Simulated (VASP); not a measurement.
Set up this calculation in VASP 6.6.1, as the native input.

| Item | Value |
| --- | --- |
| Task | electric field gradients |
| Functional | PBE |
| Potentials or basis | VASP PAW PBE potentials, release 64 (Fe) |
| Cutoff | 520 eV |
| k mesh | 17 × 17 × 10 |
| Occupations | fermi-dirac, width 0.08 eV |
| Spin | no spin polarisation |
| Dipole correction | no |
| Further INCAR settings | ALGO = Normal; EDIFF = 1e-08; NBANDS = 15 |

The structure of Fe lies in POSCAR:

```
Fe
1.0
    2.4341575853      0.0000000000      0.0000000000
   -1.2170787927      2.1080423057      0.0000000000
    0.0000000000      0.0000000000      3.9187731594
Fe
2
Direct
    0.3333333333      0.6666666667      0.2500000000
    0.6666666667      0.3333333333      0.7500000000
```

This cell differs from its parent crystal: zz strain of +2 %.

One way to write it, as run:

INCAR

```
SYSTEM = Fe
PREC = Accurate
ENCUT = 520
EDIFF = 1E-8
ISMEAR = -1
SIGMA = 0.08
LREAL = .False.
LASPH = .True.
NELM = 120
ALGO = Normal
ISIF = 2
LWAVE = .False.
LCHARG = .False.
GGA = PE
LEFG = .True.
NBANDS = 15
GGA_COMPAT = .False.
```

KPOINTS

```
Automatic mesh
0
Gamma
  17 17 10
  0 0 0
```

Potentials or basis: VASP PAW PBE potentials, release 64 (Fe).

Run with:

```console
$ cat potpaw_PBE.64/Fe/POTCAR > POTCAR
$ mpirun -np 1 vasp_std > vasp.out
```

It gave:

The pressure is 3.8 GPa and the band gap on the k mesh is zero (band 8 reaches 7.96 eV, above the bottom of band 9 at 6.08 eV).

Caveat: the cell differs from its parent crystal (zz strain of +2 %); without QUAD_EFG the Cq values of the log hold for a quadrupole moment of 1 mb, not for the nuclei; the run has no spin polarisation.

Run time: 48 s on 1 thread of Intel Xeon 6975P-C, with other jobs on the host, peak memory 0.17 GiB.
